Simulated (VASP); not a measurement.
The system is MoS2.

```
Mo S
1.0
     3.26994    0.00000    0.00000
    -1.63497    2.83185    0.00000
     0.00000    0.00000    6.39554
Mo S
1 2
Direct
  0.00000 0.00000 0.50000
  0.66667 0.33333 0.74468
  0.33333 0.66667 0.25532
```

Base run:

```yaml
Program: VASP 6.6.1
Functional: LDA
Potentials_or_basis: VASP PAW LDA potentials, release 64 (Mo_sv, S)
Cutoff: 520 eV
k_mesh: 9 × 9 × 4
Occupations: fermi-dirac, width 0.05 eV
Spin: no spin polarisation
```

Its results: band gap on the k mesh zero (bands 13 and 14 overlap by 0.96 eV); pressure -10.3 GPa; largest force 0.708 eV/Å.

Task: The run is repeated on the same cell with these changes: functional from LDA to r2SCAN; potentials or basis from VASP PAW LDA potentials, release 64 (Mo_sv, S) to VASP PAW PBE potentials, release 64 (Mo_sv, S). What comes out?

Result: Band gap on the k mesh zero (bands 13 and 14 overlap by 1.19 eV); pressure -4.9 GPa; largest force 0.514 eV/Å.

Caveats: the cell stands under tension; the PAW data sets were made with another functional, which shifts forces and pressure a little (at least some runs).

Wall-clock times with 3 atoms in the input: LDA single point, 25 s; r2SCAN single point, 83 s. They ran on one MPI rank of Intel Xeon 6975P-C (Granite Rapids). Launch command: `mpirun -np 1 vasp_std > vasp.out`. Each time covers all that its run computed. The hosts were shared with other jobs.
